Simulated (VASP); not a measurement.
A run of VASP 6.6.1 is set up as follows.

INCAR

```
SYSTEM = H22C6O5
PREC = Accurate ; ENCUT = 520
EDIFF = 1E-6 ; ISMEAR = -1
SIGMA = 0.02 ; LREAL = Auto
LASPH = .True. ; NELM = 120
ALGO = Normal ; ISIF = 2
LWAVE = .False. ; LCHARG = .False.
GGA = PE ; NBANDS = 60
GGA_COMPAT = .False.
```

KPOINTS

```
regular mesh
0
Gamma
  1 1 1
  0 0 0
```

File POSCAR:

```
H22C6O5
1.0
    7.1465690000      0.0000000000      0.0000000000
    0.0000000000      7.1465690000      0.0000000000
    0.0000000000      0.0000000000      7.1465690000
C O H
6 5 22
Direct
    0.9085198786      0.7616242144      0.3033623547
    0.8394797560      0.7188204578      0.0986347435
    1.0117582297      0.2396394690      0.6246214092
    0.2696958499      0.4714849881      0.1150342213
    0.7187225087      0.2342242830      0.1709911427
    0.4654961003      0.7203736506      0.6186884923
    0.6556432884      0.7907290897      0.0561947978
    1.2136453171      0.1942610503      0.6451627347
    0.2313277882      0.2757686940      0.1499740645
    0.5800545688      0.1145724613      0.2429277602
    0.5120359154      0.8694241950      0.7494365478
    0.6325133081      0.7995864869     -0.0824031784
    0.9234920981      0.7868670966     -0.0026446257
    0.8502541569      0.5713790771      0.0710270901
    1.0127517134      0.6592534124      0.3571783887
    0.9669675057      0.9032586126      0.2948967540
    0.7874687840      0.7816618016      0.3870948423
    0.9575224139      0.1407808418      0.5247692984
    1.2094754840      0.1391576853      0.7647026146
    0.9483711694      0.2241914966      0.7648285492
    1.0018233925      0.3924680501      0.5892617842
    0.2326011265      0.5664536367      0.2180486888
    0.3516652536      0.2212390309      0.1812058346
    0.4039420875      0.4932017028      0.0498560918
    0.1618538910      0.4963080885     -0.0040019204
    0.6823414145      0.3710171972      0.2210431327
    0.6224665290     -0.0034841894      0.1925119592
    0.8544799609      0.2093032335      0.2468737096
    0.7346182483      0.2408848218      0.0120897175
    0.5569385813      0.6877566004      0.5045358129
    0.5470877004      0.9811701251      0.6658719730
    0.4494464407      0.5947469338      0.7040161510
    0.3358114922      0.7419784235      0.5489207478
```

Potentials or basis: VASP PAW PBE potentials, release 64 (C, O, H).

Command:

```bash
$ cat potpaw_PBE.64/C/POTCAR potpaw_PBE.64/O/POTCAR potpaw_PBE.64/H/POTCAR > POTCAR
$ mpirun -np 1 vasp_gam > vasp.out
```

(1) Predict the band gap on the k mesh.

(2) Predict the pressure.

Results:

(1) 4.46 eV.

(2) 1.3 GPa.

Caveat: the k points lie up to 0.88 Å⁻¹ apart; the atoms stand as in a frame of molecular dynamics.

The PBE single point behind this (33 atoms in its input) took 76 s of wall time on one MPI rank of Intel Xeon 8481C. The host was shared with other jobs.
